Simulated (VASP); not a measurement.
Wanted: the native input for a VASP 6.6.1 run.

```
Task                   : single point
Functional             : PBE
Potentials or basis    : VASP PAW PBE potentials, release 64 (Sm_3, O), 4f in core
Cutoff                 : 600 eV
k mesh                 : 3 × 3 × 6
Occupations            : gaussian, width 0.1 eV
Spin                   : no spin polarisation
Dipole correction      : no
Mended                 : yes
Further INCAR settings : ALGO = Normal; EDIFF = 1e-06; NBANDS = 28
```

The structure of Sm3O lies in POSCAR:

```
Sm3O
1.0
    5.8718325657      0.0000000000      0.0000000000
   -2.9359162828      5.0851561687      0.0000000000
    0.0000000000      0.0000000000      3.4854854520
Sm O
3 1
Direct
    0.5000000000      0.0000000000      0.0000000000
    0.0000000000      0.5000000000      0.0000000000
    0.5000000000      0.5000000000      0.0000000000
    0.0000000000      0.0000000000      0.0000000000
```

The cell was built from a structure type or drawn by symmetry, and may not be a known phase.

The input as run:

INCAR

```
PREC = Accurate ; ENCUT = 600
EDIFF = 1E-6 ; ISMEAR = 0
SIGMA = 0.1 ; LREAL = F
LASPH = T ; NELM = 200
ALGO = Normal ; ISIF = 2
LWAVE = F ; LCHARG = F
GGA = PE ; NBANDS = 28
GGA_COMPAT = F ; LMAXMIX = 6
```

KPOINTS

```
regular mesh
0
Gamma
  3 3 6
```

Potentials or basis: VASP PAW PBE potentials, release 64 (Sm_3, O), 4f in core.

The run is started by

```bash
$ cat potpaw_PBE.64/Sm_3/POTCAR potpaw_PBE.64/O/POTCAR > POTCAR
$ mpirun -np 1 vasp_std > vasp.out
```

Results of the run:

```yaml
Pressure: 0.2 GPa
Band_gap_on_the_k_mesh: zero (an odd number of electrons rules out a gap without spin polarisation)
```

Caveat: the k points lie up to 0.41 Å⁻¹ apart, too coarse for converged energies and pressures of a metal; spin-orbit coupling is left out, which moves the levels of the heavy elements; the 4f electrons are frozen in the core, so they carry no moment and show no levels; an odd number of electrons without spin polarisation forces a metal; a magnetic or distorted state may lie lower; the run has no spin polarisation.

It took 36 s on 1 thread of Intel(R) Xeon(R) Platinum 8375C CPU @ 2.90GHz (Ice Lake), on a shared host, peak memory 0.24 GiB.
